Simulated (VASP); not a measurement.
Set up this calculation in VASP 6.6.1, as the native input.

```
Task                   : single point
Functional             : PBEsol
Potentials or basis    : VASP PAW PBE potentials, release 64 (Ga_d, Sb, Al)
Cutoff                 : 400 eV
k mesh                 : 6 × 6 × 4
Occupations            : fermi-dirac, width 0.05 eV
Spin                   : no spin polarisation
Dipole correction      : no
Further INCAR settings : ALGO = Normal; EDIFF = 1e-06; NBANDS = 21
```

The structure of AlGaSb2 lies in POSCAR:

```
AlGaSb2
1.0
    3.0786230000      3.0786230000      0.0000000000
   -3.0786230000      3.0786230000      0.0000000000
    0.0000000000      0.0000000000      6.1018886396
Ga Sb Al
1 2 1
Direct
    0.0000000000      0.0000000000      0.9984470000
    0.5000000000      0.0000000000      0.2471130000
    0.0000000000      0.5000000000      0.7497510000
    0.5000000000      0.5000000000      0.4984180000
```

The input as run:

INCAR

```
PREC = Accurate
ENCUT = 400
EDIFF = 1E-6
ISMEAR = -1
SIGMA = 0.05
LREAL = F
LASPH = T
NELM = 120
ALGO = Normal
ISIF = 2
LWAVE = F
LCHARG = T
GGA = PS
LELF = T
LVHAR = T
NBANDS = 21
GGA_COMPAT = F
```

KPOINTS

```
Automatic mesh
0
Gamma
  6 6 4
```

Potentials or basis: VASP PAW PBE potentials, release 64 (Ga_d, Sb, Al).

The run is started by

```console
$ cat potpaw_PBE.64/Ga_d/POTCAR potpaw_PBE.64/Sb/POTCAR potpaw_PBE.64/Al/POTCAR > POTCAR
$ mpirun -np 1 vasp_std > vasp.out
```

Results of the run:

```json
{"Pressure": "0.0 GPa", "Largest force": "0.023 eV/Å", "Band gap on the k mesh": "0.39 eV (least direct gap 0.48 eV)"}
```

Caveat: semilocal functionals underestimate gaps, and a narrow one can read as zero; the PAW data sets were made with another functional, which shifts forces and pressure a little; spin-orbit coupling is left out, which moves the levels of the heavy elements.

Run time: 64 s on 1 thread of Intel(R) Xeon(R) Processor (Emerald Rapids) (shared host), peak memory 0.23 GiB.
